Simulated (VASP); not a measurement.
# InSi7O15 (a cell with a defect) in VASP: a series of runs

Runs on InSi7O15 (a cell with a defect). Level: PBE. Tasks: single point.

All numbers are computed with VASP 6.6.1; they aren't measurements. Logs are shortened: lines on timing, memory, paths and dates and some standing lists are left out, and cuts for length are marked.

### Step 1. The cell of the first run

The cell holds a defect, 23 atoms: a = 8.726 Å, b = 8.726 Å, c = 7.186 Å, α = 65.69°, β = 65.69°, γ = 48.63°.

### Step 2. Single point, PBE

INCAR reads:

```
PREC     = Accurate       # precision mode
ENCUT    = 520            # plane-wave cutoff, eV
EDIFF    = 1E-6           # SCF threshold, eV
ISMEAR   = -1             # smearing method
SIGMA    = 0.01           # smearing width, eV
LREAL    = F              # projectors in reciprocal space
LASPH    = T              # aspherical terms in the spheres
NELM     = 120            # most SCF steps
ALGO     = Normal         # electronic algorithm
ISIF     = 2              # what is computed and relaxed
LWAVE    = F              # write WAVECAR
LCHARG   = T              # write CHGCAR
GGA      = PE             # functional
LELF     = T              # ELF
LVHAR    = T            
NELECT   = 130.0        
NBANDS   = 82             # bands
GGA_COMPAT= F
```

KPOINTS reads:

```
regular mesh
0
Gamma
  1 1 1
```

POSCAR reads:

```
InSi7O15
1.0
    0.0000000000      5.0813926900      7.0944098900
    5.0813926900      0.0000000000      7.0944098900
    5.0813926900      5.0813926900      0.0000000000
Si In O
7 1 15
Direct
    0.2605213242      0.2277431057      0.4452595943
    0.7389062351      0.7368593553      0.9364295477
   -0.0445318065      0.6988824955      0.2189395042
    0.5879440595      0.1419074828      0.5999415003
    0.4168233463      0.8336909512      0.3320579608
    0.9625982060      0.2893935929      0.8921143846
    0.0097022745     -0.0120366476      0.3133902516
    0.6135874860      0.4201910965      0.6885399825
    0.1344388555      0.2026425983      0.6811969854
    0.5290695818      0.7736641400      0.1016476635
    0.9570217833      0.8543194275      0.2722866723
    0.4603790375      0.2103259364      0.4339116181
    0.8440309450      0.7838958564      1.0386686579
    0.2129531959      0.8279273163      0.4207933371
    0.7540709542      0.3186470193      0.9132569846
    0.0646843939      0.1153708918      0.0943387419
    0.5894323950      0.6708569227      0.4793602237
    0.3317805332      0.0692094073      0.3171732480
    0.9156545168      0.5047777892      0.8910186848
    0.4556973790      0.3071695942      0.7484746606
    0.7978848017      0.1426839142      0.4675100206
    0.0952118395      0.4617766995      0.3148532995
    0.6801947278      0.9006571223      0.7187939814
```

Potentials or basis: VASP PAW PBE potentials, release 64 (Si, In_d, O).

On the command line:

```console
> cat potpaw_PBE.64/Si/POTCAR potpaw_PBE.64/In_d/POTCAR potpaw_PBE.64/O/POTCAR > POTCAR
> mpirun -np 1 vasp_gam > vasp.out
```

OUTCAR:

```text
PREC = Accurate
   ENCUT = 520
   EDIFF = 1E-6
   ISMEAR = -1
   LREAL = F
   LASPH = T
   NELM = 120
   ISIF = 2
   GGA = PE
   NELECT = 130.0

 ion  position               nearest neighbor table
   1  0.261  0.228  0.445-  18 1.61   9 1.62  12 1.62  22 1.67   4 3.01   5 3.09
   2  0.739  0.737  0.936-  19 1.61  23 1.61  10 1.62  13 1.69   5 2.99   4 3.08   3 3.10   6 3.10

   3  0.955  0.699  0.219-  22 1.56  11 1.56  13 1.57   2 3.10
   4  0.588  0.142  0.600-  20 1.61  12 1.63  23 1.63  21 1.68   8 2.91   1 3.01   7 3.02   2 3.08

   5  0.417  0.834  0.332-  17 1.63  18 1.63  10 1.64  14 1.65   7 2.89   2 2.99   1 3.09   8 3.22

   6  0.963  0.289  0.892-  15 1.61  16 1.63  19 1.64   9 1.64   7 3.05   2 3.10   8 3.23
   7  0.010  0.988  0.313-  16 1.61  14 1.63  21 1.65  11 1.66   5 2.89   4 3.02   6 3.05
   8  0.614  0.420  0.689-  15 1.98  20 2.00  17 2.01  21 2.62   4 2.91   5 3.22   6 3.23
   9  0.134  0.203  0.681-   1 1.62   6 1.64
  10  0.529  0.774  0.102-   2 1.62   5 1.64
  11  0.957  0.854  0.272-   3 1.56   7 1.66
  12  0.460  0.210  0.434-   1 1.62   4 1.63
  13  0.844  0.784  0.039-   3 1.57   2 1.69
  14  0.213  0.828  0.421-   7 1.63   5 1.65
  15  0.754  0.319  0.913-   6 1.61   8 1.98
  16  0.065  0.115  0.094-   7 1.61   6 1.63
  17  0.589  0.671  0.479-   5 1.63   8 2.01
  18  0.332  0.069  0.317-   1 1.61   5 1.63
  19  0.916  0.505  0.891-   2 1.61   6 1.64
  20  0.456  0.307  0.748-   4 1.61   8 2.00
  21  0.798  0.143  0.468-   7 1.65   4 1.68   8 2.62
  22  0.095  0.462  0.315-   3 1.56   1 1.67
  23  0.680  0.901  0.719-   2 1.61   4 1.63

  LATTYP: Found a body centered tetragonal cell.
 ALAT       =     7.1861744579
 C/A-ratio  =     1.9744608015

  Lattice vectors:

 A1 = (  -5.0813926900,   0.0000000000,   7.0944098900)
 A2 = (   5.0813926900,   0.0000000000,   7.0944098900)
 A3 = (   0.0000000000,   5.0813926900,  -7.0944098900)

Analysis of symmetry for initial positions (statically):
=====================================================================
 Subroutine PRICEL returns:
 Original cell was already a primitive cell.

 Routine SETGRP: Setting up the symmetry group for a
 body centered tetragonal supercell.

 Subroutine GETGRP returns: Found  1 space group operations
 (whereof  1 operations were pure point group operations)
 out of a pool of 16 trial point group operations.

The static configuration has the point symmetry C_1 .

Analysis of symmetry for dynamics (positions and initial velocities):
=====================================================================
 Subroutine PRICEL returns:
 Original cell was already a primitive cell.

 Routine SETGRP: Setting up the symmetry group for a
 body centered tetragonal supercell.

 Subroutine GETGRP returns: Found  1 space group operations
 (whereof  1 operations were pure point group operations)
 out of a pool of 16 trial point group operations.

The dynamic configuration has the point symmetry C_1 .

 Subroutine INISYM returns: Found  1 space group operations
 (whereof  1 operations are pure point group operations),
 and found     1 'primitive' translations

----------------------------------------------------------------------------------------

                                     Primitive cell

  volume of cell :     366.3632

  direct lattice vectors                    reciprocal lattice vectors
     0.000000000  5.081392690  7.094409890    -0.098398221  0.098398221  0.070478025
     5.081392690  0.000000000  7.094409890     0.098398221 -0.098398221  0.070478025
     5.081392690  5.081392690  0.000000000     0.098398221  0.098398221 -0.070478025

  length of vectors
     8.726465685  8.726465685  7.186174458     0.155985806  0.155985806  0.155985806

  position of ions in fractional coordinates (direct lattice)
     0.260521324  0.227743106  0.445259594
     0.738906235  0.736859355  0.936429548
     0.955468194  0.698882496  0.218939504
     0.587944060  0.141907483  0.599941500
     0.416823346  0.833690951  0.332057961
     0.962598206  0.289393593  0.892114385
[... 15 lines left out ...]
     0.095211840  0.461776699  0.314853300
     0.680194728  0.900657122  0.718793981

  ion indices of the primitive-cell ions
   primitive index   ion index
                 1           1
                 2           2
                 3           3
                 4           4
                 5           5
                 6           6
[... 15 lines left out ...]
                22          22
                23          23

----------------------------------------------------------------------------------------

 KPOINTS: regular mesh

Automatic generation of k-mesh.
 Grid dimensions read from file:
 generate k-points for:    1    1    1

 Generating k-lattice:

  Cartesian coordinates                     Fractional coordinates (reciprocal lattice)
    -0.098398221  0.098398221  0.070478025     1.000000000  0.000000000  0.000000000
     0.098398221 -0.098398221  0.070478025     0.000000000  1.000000000  0.000000000
     0.098398221  0.098398221 -0.070478025    -0.000000000 -0.000000000  1.000000000

  Length of vectors
     0.155985806  0.155985806  0.155985806

  Shift w.r.t. Gamma in fractional coordinates (k-lattice)
     0.000000000  0.000000000  0.000000000

 Subroutine IBZKPT returns following result:
 ===========================================

 Found      1 irreducible k-points:

 Following reciprocal coordinates:
            Coordinates               Weight
  0.000000  0.000000  0.000000      1.000000
   k-points           NKPTS =      1   k-points in BZ     NKDIM =      1   number of bands    NBANDS=     82
   number of dos      NEDOS =    301   number of ions     NIONS =     23
   total plane-waves  NPLWV = 264600
   dimension x,y,z NGX =    70 NGY =   70 NGZ =   54
   dimension x,y,z NGXF=   140 NGYF=  140 NGZF=  108
   ions per type =               7   1  15
   NGX,Y,Z   is equivalent  to a cutoff of  13.34, 13.34, 12.49 a.u.
   NGXF,Y,Z  is equivalent  to a cutoff of  26.67, 26.67, 24.98 a.u.
 SYSTEM =  unknown system
   PREC   = accura    normal or accurate (medium, high low for compatibility)
   ISTART =      0    job   : 0-new  1-cont  2-samecut
   ICHARG =      2    charge: 1-file 2-atom 10-const
   ISPIN  =      1    spin polarized calculation?
   LNONCOLLINEAR =      F non collinear calculations
   LSORBIT =      F    spin-orbit coupling
   LASPH  =      T    aspherical Exc in radial PAW
   ENCUT  =  520.0 eV  38.22 Ry    6.18 a.u.  16.23 16.23 13.36*2*pi/ulx,y,z
   NELM   =    120;   NELMIN=  2; NELMDL= -5     # of ELM steps
   EDIFF  = 0.1E-05   stopping-criterion for ELM
   LREAL  =      F    real-space projection
   EDIFFG = 0.1E-04   stopping-criterion for IOM
   NSW    =      0    number of steps for IOM
   IBRION =     -1    ionic relax: 0-MD 1-quasi-New 2-CG
   NFREE  =      0    steps in history (QN), initial steepest desc. (CG)
   ISIF   =      2    stress and relaxation
   ISYM   =      2    0-nonsym 1-usesym 2-fastsym
   POTIM  = 0.5000    time-step for ionic-motion
   TEBEG  =    0.0;   TEEND  =   0.0 temperature during run
   PSTRESS=    0.0 pullay stress
   NELECT =     130.0000    total number of electrons
   NUPDOWN=      -1.0000    fix difference up-down
   EMIN   =  10.00;   EMAX   =-10.00  energy-range for DOS
   EFERMI =   0.00;   METHOD = LEGACY
   ISMEAR =    -1;   SIGMA  =   0.01  broadening in eV -4-tet -1-fermi 0-gaus
   EFERMI_NEDOS =   21; number of points for ismear=-14 and -15
   IALGO  =     38    algorithm
   IMIX   =      4    mixing-type and parameters
     AMIX     =   0.40;   BMIX     =  1.00
     AMIX_MAG =   1.60;   BMIX_MAG =  1.00
  volume/ion in A,a.u.               =      15.93       107.49
  Fermi-wavevector in a.u.,A,eV,Ry     =   1.159005  2.190202 18.276609  1.343293
  Thomas-Fermi vector in A             =   2.295602
   LORBIT       =      0    0 simple, 1 ext, 2 COOP (PROOUT), +10 PAW based schemes
   GGA     = PE    functional components
   LHFCALC =     F    Hartree Fock is set to
   AEXX    =    0.0000 exact exchange contribution
   IVDW    =     0    specifies the selected vdW correction
   LEPSILON=     F    determine dielectric tensor
   LRPA    =     F    only Hartree local field effects (RPA)
 non-spin polarized calculation
  energy-cutoff  :      520.00
  volume of cell :      366.36
 maximum number of plane-waves:      4932
 NGX is ok and might be reduce to    70
   NGX = 33   NGY = 33   NGZ = 27

 number of electron     129.9999998 magnetization

 Free energy of the ion-electron system (eV)
  ---------------------------------------------------
  ext. energy  EPLUGINS =         0.00000000
  ---------------------------------------------------
  free energy    TOTEN  =      -174.39097647 eV

  energy without entropy =     -174.39097647  energy(sigma->0) =     -174.39097647

 E-fermi :   0.3154     XC(G=0):  -8.0715

 val. band max:        0.0471541468   @ k =   0.0000   0.0000   0.0000
 cond. band min:       3.5599285548   @ k =   0.0000   0.0000   0.0000
 fundamental gap:      3.5127744080
 Fermi energy:         0.3154003460

 k-point     1 :       0.0000    0.0000    0.0000
  band No.  band energies     occupation
      1     -19.7705      2.00000
      2     -19.0360      2.00000
      3     -18.9687      2.00000
      4     -18.8639      2.00000
      5     -18.4708      2.00000
      6     -18.3026      2.00000
[... 69 lines left out ...]
     76       9.1093      0.00000
     77       9.2234      0.00000
 [bands above 77 left out]

------------------------ aborting loop because EDIFF is reached ----------------------------------------

  FORCE on cell =-STRESS in cart. coord.  units (eV):
  Direction    XX          YY          ZZ          XY          YZ          ZX
  --------------------------------------------------------------------------------------
  -------------------------------------------------------------------------------------
  Total       -6.4832807     -3.3266007     -3.1590673      0.6134188     -0.6332312      1.0251058
  in kB      -28.3526474    -14.5478717    -13.8152158      2.6825997     -2.7692432      4.4829871
  external PRESSURE =     -18.9052450 kB  Pullay stress =       0.0000000 kB

 VOLUME and BASIS-vectors are now :
 -----------------------------------------------------------------------------
  energy-cutoff  :      520.00
  volume of cell :      366.36
      direct lattice vectors                 reciprocal lattice vectors
     0.000000000  5.081392690  7.094409890    -0.098398221  0.098398221  0.070478025
     5.081392690  0.000000000  7.094409890     0.098398221 -0.098398221  0.070478025
     5.081392690  5.081392690  0.000000000     0.098398221  0.098398221 -0.070478025

 POSITION                                       TOTAL-FORCE (eV/Angst)
 -----------------------------------------------------------------------------------
      3.41979      3.58635      3.46395        -0.008428     -0.064020      0.013267
      8.50264      8.51304     10.46969        -0.021256      0.001823      0.036945
      4.66381      5.96763     11.73664         0.015903      0.002023      0.009390
      3.76963      6.03611      5.17787        -0.068398     -0.017637     -0.009967
      5.92363      3.80536      8.87166         0.001731     -0.054306     -0.003292
      6.00371      9.42452      8.88214        -0.024060      0.058801      0.054889
[... 15 lines left out ...]
      3.94636      2.08370      3.95150        -0.011917      0.055271     -0.016152
      8.22907      7.10881     11.21521         0.012120     -0.010182      0.014937
 -----------------------------------------------------------------------------------
    total drift:                               -0.000164      0.001524      0.001229

  FREE ENERGIE OF THE ION-ELECTRON SYSTEM (eV)
  ---------------------------------------------------
  free  energy   TOTEN  =      -174.3909764745 eV

  energy  without entropy=     -174.3909764745  energy(sigma->0) =     -174.39097647
```

It took 1.8 min on 1 thread of Intel Xeon 8481C, shared host; peak memory 0.55 GiB.

Results:

```yaml
Free_energy: -174.3910 eV
Largest_force: 0.084 eV/Å
```

Forces in eV/Å, atoms in the order of the input:
```
Si  -0.008 -0.064  0.013
Si  -0.021  0.002  0.037
Si   0.016  0.002  0.009
Si  -0.068 -0.018 -0.010
Si   0.002 -0.054 -0.003
Si  -0.024  0.059  0.055
Si  -0.020 -0.010 -0.038
In   0.006  0.004  0.006
O    0.020 -0.005 -0.003
O    0.012  0.008 -0.007
O    0.026  0.016  0.043
O    0.008  0.014  0.006
O   -0.023 -0.044 -0.036
O   -0.002  0.022  0.000
O    0.016 -0.007 -0.035
O   -0.003 -0.018  0.004
O   -0.007  0.038  0.026
O   -0.012  0.014 -0.015
O   -0.007  0.003 -0.016
O    0.069 -0.008 -0.032
O    0.020  0.000 -0.004
O   -0.012  0.055 -0.016
O    0.012 -0.010  0.015
```

Levels at points of the mesh, in eV from the Fermi level:
```tsv
k point	band 62	band 63	band 64	band 65	band 66	band 67	band 68	band 69
(0.00, 0.00, 0.00)	-0.74	-0.52	-0.41	-0.27	3.24	4.66	5.38	6.12
```

Caveat: the k points lie up to 0.98 Å⁻¹ apart, too coarse for converged energies, forces and pressures; the cell carries a net charge on a neutralising background, which shifts energy and pressure; the cell is charged against a uniform background, so pressure and absolute levels hang on convention; spin-orbit coupling is left out, which moves the levels of the heavy elements.

### Step 3. Single point, PBE

INCAR reads:

```
PREC = Accurate
ENCUT = 520
EDIFF = 1E-6
ISMEAR = -1
SIGMA = 0.01
LREAL = F
LASPH = T
NELM = 120
ALGO = Normal
ISIF = 2
LWAVE = F
LCHARG = F
GGA = PE
NELECT = 130.0
NBANDS = 82
GGA_COMPAT = F
```

KPOINTS is that of step 2.

POSCAR reads:

```
InSi7O15
1.0
    0.0000000000      5.0813926900      7.0944098900
    5.0813926900      0.0000000000      7.0944098900
    5.0813926900      5.0813926900      0.0000000000
Si In O
7 1 15
Direct
    0.2864275590      0.2113715609      0.5098779515
    0.7480602591      0.7252863845      1.0181529717
    0.0650165169      0.6252985446      0.2043413311
    0.6422294607      0.0788417883      0.6308473107
    0.3419039511      0.9074010845      0.3591237430
    0.9023060263      0.3544619273      0.8585214762
   -0.0091482859      0.0052745317      0.2422375337
    0.5428330753      0.5009841152      0.6422052335
    0.1484571684      0.2450907155      0.7434721267
    0.5930967067      0.7504305419      0.2499198168
    1.0078250924      0.8494108447      0.1455836988
    0.5299788640      0.0450110313      0.5295826240
    0.9794867396      0.5917270996      1.0807527732
    0.2253379631      0.9205904687      0.2201511259
    0.8116652513      0.3531962563      0.7065984356
   -0.1315557560      0.2327908145      0.0977122784
    0.3084141486      0.8004219804      0.6028421314
    0.2574476898      0.1393851749      0.3573418356
    0.7823611533      0.5891668738      0.8880147687
    0.4860062182      0.3249531271      0.6234242753
    0.8748930917     -0.0063916806      0.4840766674
    0.2116235403      0.4532358452      0.3644309350
    0.6722868151      0.9519026776      0.8707214660
```

Potentials or basis: VASP PAW PBE potentials, release 64 (Si, In_d, O).

On the command line:

```console
> cat potpaw_PBE.64/Si/POTCAR potpaw_PBE.64/In_d/POTCAR potpaw_PBE.64/O/POTCAR > POTCAR
> mpirun -np 1 vasp_gam > vasp.out
```

It took 1.8 min on 1 thread of Intel Xeon 8481C, shared host; peak memory 0.55 GiB.

The run converged. Its results:

| Item | Value |
| --- | --- |
| Free energy | -173.7207 eV |
| Largest force | 0.085 eV/Å |

Forces on the atoms (eV/Å):
```
Si  -0.005 -0.041  0.058
Si   0.001  0.023 -0.022
Si  -0.023 -0.044  0.024
Si  -0.020  0.045 -0.070
Si  -0.044  0.000 -0.010
Si   0.036  0.056  0.038
Si  -0.058  0.039 -0.016
In   0.023 -0.003  0.013
O    0.011  0.016 -0.026
O    0.007 -0.016  0.015
O    0.057  0.050  0.025
O   -0.026  0.006 -0.023
O    0.006 -0.019 -0.052
O   -0.001 -0.041  0.049
O   -0.036 -0.052  0.029
O    0.016 -0.063 -0.040
O    0.048  0.004 -0.037
O   -0.015  0.029 -0.008
O   -0.013  0.008 -0.008
O    0.055 -0.030 -0.001
O    0.036 -0.046  0.020
O   -0.019  0.057 -0.021
O   -0.038  0.022  0.061
```

Levels at points of the mesh, in eV from the Fermi level:
| k point | band 61 | band 62 | band 63 | band 64 | band 65 | band 66 | band 67 | band 68 | band 69 | band 70 |
| --- | --- | --- | --- | --- | --- | --- | --- | --- | --- | --- |
| (0.00, 0.00, 0.00) | -0.91 | -0.64 | -0.61 | -0.46 | -0.31 | 3.25 | 4.66 | 4.90 | 6.12 | 6.98 |

Caveat: the k points lie up to 0.98 Å⁻¹ apart, too coarse for converged energies, forces and pressures; the cell carries a net charge on a neutralising background, which shifts energy and pressure; the cell is charged against a uniform background, so pressure and absolute levels hang on convention; spin-orbit coupling is left out, which moves the levels of the heavy elements.

[end of part 1 of 2]
